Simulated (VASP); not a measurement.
Here is a VASP 6.6.1 calculation.

INCAR

```
SYSTEM = H2CO
ALGO = Normal
EDIFF = 1E-8
EFERMI = MIDGAP
ENCUT = 720
GGA = RE
GGA_COMPAT = .FALSE.
ISIF = 0
ISMEAR = 0
LASPH = .TRUE.
LCHARG = .FALSE.
LREAL = .FALSE.
LWAVE = .FALSE.
NELM = 120
NELMDL = -8
PREC = Accurate
SIGMA = 0.03
```

Contents of KPOINTS:

```
k-points
0
Gamma
  1 1 1
```

POSCAR

```
H2CO
1.0
   12.0000000000      0.0000000000      0.0000000000
    0.0000000000     12.0000000000      0.0000000000
    0.0000000000      0.0000000000     12.0000000000
O C H
2 2 4
Direct
    0.4478041700      0.4850958300      0.3916875000
    0.4385958300      0.4357375000      0.6079708300
    0.5197541700      0.5248375000      0.4490458300
    0.5246458300      0.5039375000      0.5719041700
    0.5857208300      0.5787458300      0.4135291700
    0.6068208300      0.4674125000      0.5905208300
    0.5230208300      0.5855375000      0.6139791700
    0.3953458300      0.4179625000      0.5421458300
```

Potentials or basis: VASP PAW PBE potentials, release 64 (O, C, H).

Launch:

```console
$ cat potpaw_PBE.64/O/POTCAR potpaw_PBE.64/C/POTCAR potpaw_PBE.64/H/POTCAR > POTCAR
$ mpirun -np 1 vasp_gam > vasp.out
```

Q: What does it give for the largest force?

A: 1.990 eV/Å.

Q: What does it give for the gap between the frontier levels?

A: 4.26 eV.

Forces on the atoms (eV/Å):
```
O   -1.405 -0.762 -1.186
O   -0.336 -0.403  0.831
C    1.183  0.704  0.687
C    0.382  0.272 -0.017
H    0.236  0.187 -0.098
H    0.257 -0.083  0.082
H    0.027  0.241  0.148
H   -0.344 -0.156 -0.446
```

Caveat: the PAW data sets were made with another functional, which shifts forces and pressure a little.

The revPBE single point behind this (8 atoms in its input) took 9.4 min on one MPI rank of Intel Xeon Platinum 8259CL (Skylake/Cascade Lake). The host was shared with other jobs, which can slow a run.
